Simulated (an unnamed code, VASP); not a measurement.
# Ti in VASP and in the unnamed code

File INCAR:

```
SYSTEM = Ti
PREC = Accurate
ENCUT = 550
EDIFF = 1E-6
ISMEAR = 0
SIGMA = 0.15
LREAL = .FALSE.
LASPH = .TRUE.
NELM = 300
ALGO = All
ISIF = 2
LWAVE = .FALSE.
LCHARG = .FALSE.
GGA = PS
NBANDS = 25
GGA_COMPAT = .FALSE.
ISEARCH = 1
KPAR = 4
```

File KPOINTS:

```
regular mesh
0
G
  12 12 18
  0 0 0
```

The input POSCAR:

```
Ti
1.0
    4.5152900513      0.0000000000      0.0000000000
   -2.2576450256      3.9103558898      0.0000000000
    0.0000000000      0.0000000000      2.7987936488
Ti
3
Direct
    0.0000000000      0.0000000000      0.0000000000
    0.3333333333      0.6666666667      0.5000000000
    0.6666666667      0.3333333333      0.5000000000
```

Input for the unnamed code:

```yaml
crystal:
  lattice:
    - [4.5152900513, 0.0, 0.0]
    - [-2.2576450256, 3.9103558898, 0.0]
    - [0.0, 0.0, 2.7987936488]
  atoms:
    - { symbol: Ti, position: [0.0, 0.0, 0.0] }
    - { symbol: Ti, position: [0.3333333333, 0.6666666667, 0.5] }
    - { symbol: Ti, position: [0.6666666667, 0.3333333333, 0.5] }
basis:
  ecutwfc: 420
kpoints:
  mp_grid: { grid: [12, 12, 18] }
hamiltonian:
  xc: pbesol
scf:
  occupations: { method: gaussian, width: 0.15 }
output:
  forces: true
  stress: true
  eigenvalues: true
```

Alike in both runs: task single point; functional PBEsol; k mesh 12 × 12 × 18; occupations gaussian, width 0.15 eV; no spin polarisation.

|  | VASP | unnamed code |
| --- | --- | --- |
| version | VASP 6.6.1 | unnamed code |
| potentials or method | VASP PAW PBE potentials, release 64 (Ti_sv) | scalar-relativistic, plane waves, PAW |
| plane-wave cutoff (eV) | 550 | 420 |
| valence electrons in the cell | 36 | 36 |

|  | VASP | unnamed code | unnamed code less VASP |
| --- | --- | --- | --- |
| gap on the k mesh at the Fermi level (eV) | none | none | - |
| pressure (GPa) | -0.3 | 0.0 | +0.25 |
| traceless stress, the component that is largest in VASP (GPa) | 0.06 | 0.06 | -0.003 |

VASP's potentials were made for PBE, not for PBEsol. A gap of «none» marks a metal or a gap that the smearing closes.

Time and hardware:

|  | VASP | unnamed code |
| --- | --- | --- |
| wall time | not given | 12 s |
| run on | 4 cores (one MPI rank each) | 1 thread |
| processor | Intel Xeon 6975P-C (Granite Rapids) | Intel Xeon Platinum 8488C (Sapphire Rapids) |
| launch command | `mpirun -np 4 vasp_std > vasp.out` | `dft run input.yaml --threads 1 --pin off --max-ram 2560MiB --backend cpu --events-out ev --progress --plain --runs-dir out` |

Each time is that of a single run on a host shared with other jobs, which can slow it. A time includes anything else that the run computed. The unnamed code was a development build. These times show the scale of the cost.
